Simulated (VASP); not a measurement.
# MgF2 (Fm-3m) in VASP: notebook

Runs on MgF2. Level: PBEsol. Tasks: single point.

Everything below comes from runs of VASP 6.6.1. Logs are shortened: lines on timing, memory, paths and dates and some standing lists are left out, and cuts for length are marked.

**1. The cell of the first run**

Symmetry: Fm-3m, No. 225, cubic system. Conventional cell: a = 5.843 Å, b = 5.843 Å, c = 5.843 Å, α = 90.00°, β = 90.00°, γ = 90.00°. Mg (site symmetry m-3m) has 8 F at 2.53 Å within 3.3 Å. F (site symmetry -43m) has 4 Mg at 2.53 Å and 6 F at 2.92 Å within 3.3 Å.

**2. Single point, PBEsol (Hg replaced by Mg, lengths x 1.022, strained)**

Input file INCAR:

```
SYSTEM = MgF2
PREC = Accurate
ENCUT = 600
EDIFF = 1E-6
ISMEAR = 0
SIGMA = 0.1
LREAL = .False.
LASPH = .True.
NELM = 120
ALGO = Normal
ISIF = 2
LWAVE = .False.
LCHARG = .False.
GGA = PS
NBANDS = 15
GGA_COMPAT = .False.
```

Input file KPOINTS:

```
regular mesh
0
Gamma
  6 6 6
  0 0 0
```

Input file POSCAR:

```
MgF2
1.0
    0.0000000000      2.9216737146      2.9216737146
    2.9216737146      0.0000000000      2.9216737146
    2.9216737146      2.9216737146      0.0000000000
Mg F
1 2
Direct
    0.0000000000      0.0000000000      0.0000000000
    0.2500000000      0.2500000000      0.2500000000
    0.7500000000      0.7500000000      0.7500000000
```

Potentials or basis: VASP PAW PBE potentials, release 64 (Mg, F).

On the command line:

```
$ cat potpaw_PBE.64/Mg/POTCAR potpaw_PBE.64/F/POTCAR > POTCAR
$ mpirun -np 1 vasp_std > vasp.out
```

OUTCAR:

```text
SYSTEM = MgF2
   PREC = Accurate
   ENCUT = 600
   EDIFF = 1E-6
   ISMEAR = 0
   LREAL = .False.
   LASPH = .True.
   NELM = 120
   ISIF = 2
   GGA = PS

 ion  position               nearest neighbor table
   1  0.000  0.000  0.000-   3 2.53   3 2.53   3 2.53   2 2.53   2 2.53   2 2.53   3 2.53   2 2.53

   2  0.250  0.250  0.250-   1 2.53   1 2.53   1 2.53   1 2.53
   3  0.750  0.750  0.750-   1 2.53   1 2.53   1 2.53   1 2.53

  LATTYP: Found a face centered cubic cell.
 ALAT       =     5.8433474292

  Lattice vectors:

 A1 = (   0.0000000000,   2.9216737146,   2.9216737146)
 A2 = (   2.9216737146,   0.0000000000,   2.9216737146)
 A3 = (   2.9216737146,   2.9216737146,   0.0000000000)

Analysis of symmetry for initial positions (statically):
=====================================================================
 Subroutine PRICEL returns:
 Original cell was already a primitive cell.

 Routine SETGRP: Setting up the symmetry group for a
 face centered cubic supercell.

 Subroutine GETGRP returns: Found 48 space group operations
 (whereof 48 operations were pure point group operations)
 out of a pool of 48 trial point group operations.

The static configuration has the point symmetry O_h .

Analysis of symmetry for dynamics (positions and initial velocities):
=====================================================================
 Subroutine PRICEL returns:
 Original cell was already a primitive cell.

 Routine SETGRP: Setting up the symmetry group for a
 face centered cubic supercell.

 Subroutine GETGRP returns: Found 48 space group operations
 (whereof 48 operations were pure point group operations)
 out of a pool of 48 trial point group operations.

The dynamic configuration has the point symmetry O_h .

 Subroutine INISYM returns: Found 48 space group operations
 (whereof 48 operations are pure point group operations),
 and found     1 'primitive' translations

----------------------------------------------------------------------------------------

                                     Primitive cell

  volume of cell :      49.8798

  direct lattice vectors                    reciprocal lattice vectors
     0.000000000  2.921673715  2.921673715    -0.171134784  0.171134784  0.171134784
     2.921673715  0.000000000  2.921673715     0.171134784 -0.171134784  0.171134784
     2.921673715  2.921673715  0.000000000     0.171134784  0.171134784 -0.171134784

  length of vectors
     4.131870592  4.131870592  4.131870592     0.296414141  0.296414141  0.296414141

  position of ions in fractional coordinates (direct lattice)
     0.000000000  0.000000000  0.000000000
     0.250000000  0.250000000  0.250000000
     0.750000000  0.750000000  0.750000000

  ion indices of the primitive-cell ions
   primitive index   ion index
                 1           1
                 2           2
                 3           3

----------------------------------------------------------------------------------------

 KPOINTS: regular mesh

Automatic generation of k-mesh.
 Grid dimensions read from file:
 generate k-points for:    6    6    6

 Generating k-lattice:

  Cartesian coordinates                     Fractional coordinates (reciprocal lattice)
    -0.028522464  0.028522464  0.028522464     0.166666667  0.000000000  0.000000000
     0.028522464 -0.028522464  0.028522464     0.000000000  0.166666667  0.000000000
     0.028522464  0.028522464 -0.028522464     0.000000000  0.000000000  0.166666667

  Length of vectors
     0.049402357  0.049402357  0.049402357

  Shift w.r.t. Gamma in fractional coordinates (k-lattice)
     0.000000000  0.000000000  0.000000000

 Subroutine IBZKPT returns following result:
 ===========================================

 Found     16 irreducible k-points:

 Following reciprocal coordinates:
            Coordinates               Weight
  0.000000  0.000000  0.000000      1.000000
  0.166667  0.000000  0.000000      8.000000
  0.333333  0.000000  0.000000      8.000000
  0.500000  0.000000  0.000000      4.000000
  0.166667  0.166667  0.000000      6.000000
  0.333333  0.166667  0.000000     24.000000
[... 8 lines left out ...]
 -0.333333  0.333333  0.166667     24.000000
 -0.333333  0.500000  0.166667     12.000000
   k-points           NKPTS =     16   k-points in BZ     NKDIM =     16   number of bands    NBANDS=     15
   number of dos      NEDOS =    301   number of ions     NIONS =      3
   total plane-waves  NPLWV =  46656
   dimension x,y,z NGX =    36 NGY =   36 NGZ =   36
   dimension x,y,z NGXF=    72 NGYF=   72 NGZF=   72
   ions per type =               1   2
   NGX,Y,Z   is equivalent  to a cutoff of  14.48, 14.48, 14.48 a.u.
   NGXF,Y,Z  is equivalent  to a cutoff of  28.97, 28.97, 28.97 a.u.
 SYSTEM =  MgF2
   PREC   = accura    normal or accurate (medium, high low for compatibility)
   ISTART =      0    job   : 0-new  1-cont  2-samecut
   ICHARG =      2    charge: 1-file 2-atom 10-const
   ISPIN  =      1    spin polarized calculation?
   LNONCOLLINEAR =      F non collinear calculations
   LSORBIT =      F    spin-orbit coupling
   LASPH  =      T    aspherical Exc in radial PAW
   ENCUT  =  600.0 eV  44.10 Ry    6.64 a.u.   8.25  8.25  8.25*2*pi/ulx,y,z
   NELM   =    120;   NELMIN=  2; NELMDL= -5     # of ELM steps
   EDIFF  = 0.1E-05   stopping-criterion for ELM
   LREAL  =      F    real-space projection
   EDIFFG = 0.1E-04   stopping-criterion for IOM
   NSW    =      0    number of steps for IOM
   IBRION =     -1    ionic relax: 0-MD 1-quasi-New 2-CG
   NFREE  =      0    steps in history (QN), initial steepest desc. (CG)
   ISIF   =      2    stress and relaxation
   ISYM   =      2    0-nonsym 1-usesym 2-fastsym
   POTIM  = 0.5000    time-step for ionic-motion
   TEBEG  =    0.0;   TEEND  =   0.0 temperature during run
   PSTRESS=    0.0 pullay stress
   NELECT =      16.0000    total number of electrons
   NUPDOWN=      -1.0000    fix difference up-down
   EMIN   =  10.00;   EMAX   =-10.00  energy-range for DOS
   EFERMI =   0.00;   METHOD = LEGACY
   ISMEAR =     0;   SIGMA  =   0.10  broadening in eV -4-tet -1-fermi 0-gaus
   EFERMI_NEDOS =   21; number of points for ismear=-14 and -15
   IALGO  =     38    algorithm
   IMIX   =      4    mixing-type and parameters
     AMIX     =   0.40;   BMIX     =  1.00
     AMIX_MAG =   1.60;   BMIX_MAG =  1.00
  volume/ion in A,a.u.               =      16.63       112.20
  Fermi-wavevector in a.u.,A,eV,Ry     =   1.120658  2.117737 17.087209  1.255874
  Thomas-Fermi vector in A             =   2.257306
   LORBIT       =      0    0 simple, 1 ext, 2 COOP (PROOUT), +10 PAW based schemes
   GGA     = PS    functional components
   LHFCALC =     F    Hartree Fock is set to
   AEXX    =    0.0000 exact exchange contribution
   IVDW    =     0    specifies the selected vdW correction
   LEPSILON=     F    determine dielectric tensor
   LRPA    =     F    only Hartree local field effects (RPA)
 non-spin polarized calculation
 Gauss-broadening in eV      SIGMA  =   0.10
  energy-cutoff  :      600.00
  volume of cell :       49.88
 maximum number of plane-waves:      1687
 NGX is ok and might be reduce to    36
   NGX = 17   NGY = 17   NGZ = 17

 number of electron      16.0000007 magnetization

 Free energy of the ion-electron system (eV)
  ---------------------------------------------------
  ext. energy  EPLUGINS =         0.00000000
  ---------------------------------------------------
  free energy    TOTEN  =       -13.99660865 eV

  energy without entropy =      -13.99660865  energy(sigma->0) =      -13.99660865

 E-fermi :  -2.2314     XC(G=0):  -8.1392

 val. band max:       -2.7216865583   @ k =   0.5000   0.5000   0.0000
 cond. band min:       0.8709637433   @ k =   0.0000   0.0000   0.0000
 fundamental gap:      3.5926503016
 Fermi energy:        -2.2313790751

 k-point     1 :       0.0000    0.0000    0.0000
  band No.  band energies     occupation
      1     -22.1834      2.00000
      2     -21.6103      2.00000
      3      -4.0290      2.00000
      4      -4.0290      2.00000
      5      -4.0290      2.00000
      6      -3.0599      2.00000
      7      -3.0599      2.00000
      8      -3.0599      2.00000
      9       0.8710      0.00000
     10       8.8696      0.00000
     11       8.8696      0.00000
     12       8.8696      0.00000
     13      12.8154      0.00000
     14      12.8154      0.00000
     15      13.1110      0.00000

 k-point     2 :       0.1667    0.0000    0.0000
  band No.  band energies     occupation
      1     -22.1404      2.00000
      2     -21.6450      2.00000
      3      -4.0592      2.00000
      4      -3.9871      2.00000
      5      -3.9871      2.00000
      6      -3.3729      2.00000
      7      -3.1493      2.00000
      8      -3.1493      2.00000
      9       1.5513      0.00000
     10       8.0105      0.00000
     11       9.0881      0.00000
     12       9.0881      0.00000
     13      12.5570      0.00000
     14      12.5570      0.00000
     15      13.9069      0.00000

 k-point     3 :       0.3333    0.0000    0.0000
  band No.  band energies     occupation
      1     -22.0269      2.00000
      2     -21.7418      2.00000
      3      -4.1480      2.00000
      4      -3.8567      2.00000
      5      -3.8567      2.00000
      6      -3.8197      2.00000
      7      -3.3737      2.00000
      8      -3.3737      2.00000
      9       3.0163      0.00000
     10       6.6548      0.00000
     11       9.5659      0.00000
     12       9.5659      0.00000
     13      12.1326      0.00000
     14      12.1326      0.00000
     15      13.7064      0.00000
[... 199 lines left out ...]
 k-point    15 :      -0.3333    0.3333    0.1667
  band No.  band energies     occupation
      1     -21.8734      2.00000
      2     -21.8722      2.00000
      3      -4.8105      2.00000
      4      -4.5955      2.00000
      5      -3.7453      2.00000
      6      -3.7401      2.00000
      7      -2.9436      2.00000
      8      -2.9050      2.00000
      9       4.7388      0.00000
     10       6.4668      0.00000
     11       7.9289      0.00000
     12       8.6328      0.00000
     13      10.7954      0.00000
     14      12.7782      0.00000
     15      15.1773      0.00000

 k-point    16 :      -0.3333    0.5000    0.1667
  band No.  band energies     occupation
      1     -21.9158      2.00000
      2     -21.8243      2.00000
      3      -5.0272      2.00000
      4      -4.6248      2.00000
      5      -4.1079      2.00000
      6      -3.3302      2.00000
      7      -2.8485      2.00000
      8      -2.7598      2.00000
      9       5.0321      0.00000
     10       6.5950      0.00000
     11       7.4976      0.00000
     12       8.2368      0.00000
     13      10.4615      0.00000
     14      13.7112      0.00000
     15      13.9380      0.00000

------------------------ aborting loop because EDIFF is reached ----------------------------------------

  FORCE on cell =-STRESS in cart. coord.  units (eV):
  Direction    XX          YY          ZZ          XY          YZ          ZX
  --------------------------------------------------------------------------------------
  -------------------------------------------------------------------------------------
  Total       -6.1924010     -6.1924010     -6.1924010      0.0000000      0.0000000     -0.0000000
  in kB     -198.9044574   -198.9044574   -198.9044574      0.0000000      0.0000000     -0.0000000
  external PRESSURE =    -198.9044574 kB  Pullay stress =       0.0000000 kB

 VOLUME and BASIS-vectors are now :
 -----------------------------------------------------------------------------
  energy-cutoff  :      600.00
  volume of cell :       49.88
      direct lattice vectors                 reciprocal lattice vectors
     0.000000000  2.921673715  2.921673715    -0.171134784  0.171134784  0.171134784
     2.921673715  0.000000000  2.921673715     0.171134784 -0.171134784  0.171134784
     2.921673715  2.921673715  0.000000000     0.171134784  0.171134784 -0.171134784

 POSITION                                       TOTAL-FORCE (eV/Angst)
 -----------------------------------------------------------------------------------
      0.00000      0.00000      0.00000         0.000000      0.000000     -0.000000
      1.46084      1.46084      1.46084        -0.000000      0.000000      0.000000
      4.38251      4.38251      4.38251         0.000000     -0.000000     -0.000000
 -----------------------------------------------------------------------------------
    total drift:                                0.000000      0.000000      0.000000

  FREE ENERGIE OF THE ION-ELECTRON SYSTEM (eV)
  ---------------------------------------------------
  free  energy   TOTEN  =       -13.9966086525 eV

  energy  without entropy=      -13.9966086525  energy(sigma->0) =      -13.99660865
```

It took 23 s on 1 thread of Intel Xeon 8259CL, shared host; peak memory 0.2 GiB.

Results:

```yaml
Free_energy: -13.9966 eV
Pressure: -19.9 GPa
Band_gap_on_the_k_mesh: 3.59 eV (least direct gap 3.93 eV)
```

Caveat: the cell differs from its parent crystal (Hg replaced by Mg, lengths x 1.022, strained); the cell stands under tension; the PAW data sets were made with another functional, which shifts forces and pressure a little. A k mesh can miss the band edges.

(Continued in part 2 of 2.)
